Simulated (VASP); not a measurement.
Input of a VASP 6.6.1 run:

Contents of INCAR:

```
PREC = Accurate
ENCUT = 520
EDIFF = 1E-6
ISMEAR = 0
SIGMA = 0.1
LREAL = Auto
LASPH = T
NELM = 80
ALGO = Normal
ISIF = 2
LWAVE = F
LCHARG = F
GGA = PE
IVDW = 12
NBANDS = 88
```

File KPOINTS:

```
Automatic mesh
0
Gamma
  4 4 4
  0.5 0.5 0.5
```

File POSCAR:

```
C32N
1.0
   -4.9310759936     -4.2682922371      0.0000000000
    4.9310759936     -4.2682922371      0.0000000000
    0.0000000000      0.0000000000      6.7989836733
C N
32 1
Direct
    0.4274465824      0.1760385674      0.7319357509
    0.0581053924      0.0532861490      0.7327566332
    0.6700430886      0.9205428033      0.7643801263
    0.5521839534      0.5502973524      0.7283093921
    0.1783955262      0.4289574991      0.7321521241
    0.8027051149      0.3086847226      0.7328223651
    0.2997450899      0.8027630790      0.7283665433
    0.9254823073      0.6779941657      0.7318829968
    0.6558731549      0.4059077277      0.2676023184
    0.2808090258      0.2810460683      0.2640034721
    0.9061778584      0.1564274623      0.2778918560
    0.7806256456      0.7807840852      0.2741248777
    0.4057797629      0.6560280576      0.2639652464
    0.0308081515      0.5310580776      0.2640293082
    0.5305292257      0.0308710151      0.2741230451
    0.1556427925      0.9061234440      0.2675469643
    0.8223238097      0.5728521489      0.2672719323
    0.4473903554      0.4475933566      0.2628120048
    0.0724316165      0.3226779487      0.2673046141
    0.9477707390      0.9479443105      0.2757148373
    0.5722442520      0.8224989868      0.2730000760
    0.1973432625      0.6976295276      0.2628352808
    0.6976918967      0.1980273409      0.2757572953
    0.3225924530      0.0725713517      0.2673173791
    0.5954885238      0.3440199654      0.7321647534
    0.2210804911      0.2192756830      0.7294455347
    0.8504962863      0.1010518121      0.7671020945
    0.7182412763      0.7132537557      0.7306469397
    0.3425438441      0.5931048784      0.7310480822
    0.9687108301      0.4716454281      0.7294594392
    0.4627066313      0.9688216460      0.7307279176
    0.0934668748      0.8460543714      0.7321319688
    0.7588081813      0.0091962694     -0.0561497600
```

Potentials or basis: VASP PAW PBE potentials, release 64 (C, N).

Launch:

```console
$ cat potpaw_PBE.64/C/POTCAR potpaw_PBE.64/N/POTCAR > POTCAR
$ mpirun -np 1 vasp_std > vasp.out
```

Question: What does it give for the largest force?

Answer: 0.181 eV/Å.

Question: What does it give for the dispersion energy per atom?

Answer: -0.156 eV.

Question: Estimate the pressure.

Answer: 4.0 GPa.

Forces on the atoms (eV/Å):
```
C    0.003 -0.006  0.004
C    0.009  0.008 -0.006
C    0.010  0.070 -0.078
C    0.011  0.007 -0.005
C    0.003  0.013  0.000
C   -0.019  0.004 -0.006
C   -0.009  0.009 -0.005
C    0.000 -0.005  0.004
C    0.001  0.002  0.002
C    0.002 -0.011 -0.003
C    0.009  0.004  0.013
C    0.003 -0.005 -0.003
C   -0.001  0.001  0.005
C    0.000 -0.001 -0.005
C    0.000 -0.006 -0.004
C   -0.003  0.000  0.008
C    0.000 -0.004  0.004
C    0.000 -0.001 -0.002
C    0.003 -0.007 -0.007
C   -0.002  0.001  0.004
C   -0.003  0.004  0.007
C    0.004 -0.002 -0.010
C    0.003  0.002  0.002
C   -0.004 -0.006 -0.005
C    0.007  0.015 -0.001
C    0.008 -0.011 -0.002
C    0.001 -0.070 -0.076
C    0.003  0.000 -0.007
C    0.002 -0.012  0.005
C   -0.014 -0.006 -0.007
C   -0.027 -0.005 -0.005
C   -0.004  0.014 -0.003
N    0.002  0.005  0.181
```

Caveat: the cell differs from its parent crystal (with an interstitial atom, then relaxed in part); an odd number of electrons without spin polarisation forces a metal; a magnetic or distorted state may lie lower.

Timing: the PBE+D3(BJ) single point behind this (33 atoms in its input) took 28 min of wall time on one MPI rank of Intel Xeon 8259CL. The host was shared with other jobs, which can slow a run.
